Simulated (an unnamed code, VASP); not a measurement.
TiAl in VASP and in the unnamed code

```
CELL_PARAMETERS angstrom
2.82228 0.00000 0.00000
0.00000 2.82228 0.00000
0.00000 0.00000 4.07488
ATOMIC_POSITIONS crystal
Ti 0.50000 0.50000 0.50000
Al 0.00000 0.00000 0.00000
```

Alike in both runs: functional PBE; k mesh 20 × 20 × 14; occupations gaussian, width 0.1 eV; no spin polarisation.

The unnamed code relaxed the structure, and its values are those at the end. VASP's run is a single point on that final structure, the one shown.

|  | VASP | unnamed code |
| --- | --- | --- |
| version | VASP 6.6.1 | unnamed code |
| potentials or method | VASP PAW PBE potentials, release 64 (Ti_sv, Al) | scalar-relativistic, plane waves, PAW |
| plane-wave cutoff (eV) | 520 | 420 |
| valence electrons in the cell | 15 | 15 |

```tsv
	VASP	unnamed code	unnamed code less VASP
gap on the k mesh at the Fermi level (eV)	none	none	-
pressure (GPa)	0.0	0.0	+0.07
```

A gap of «none» marks a metal or a gap that the smearing closes.

Cost of the runs:

- unnamed code: 25 s of wall time on 1 thread of an Intel Xeon Platinum 8488C (Sapphire Rapids), started by `dft run input.yaml --threads 1 --pin off --max-ram 2560MiB --backend cpu --events-out ev --progress --plain --runs-dir out`.

Each run was timed once on a host shared with other jobs, which can slow it. The unnamed code's time covers its whole relaxation, of 3 steps. The unnamed code was a development build.
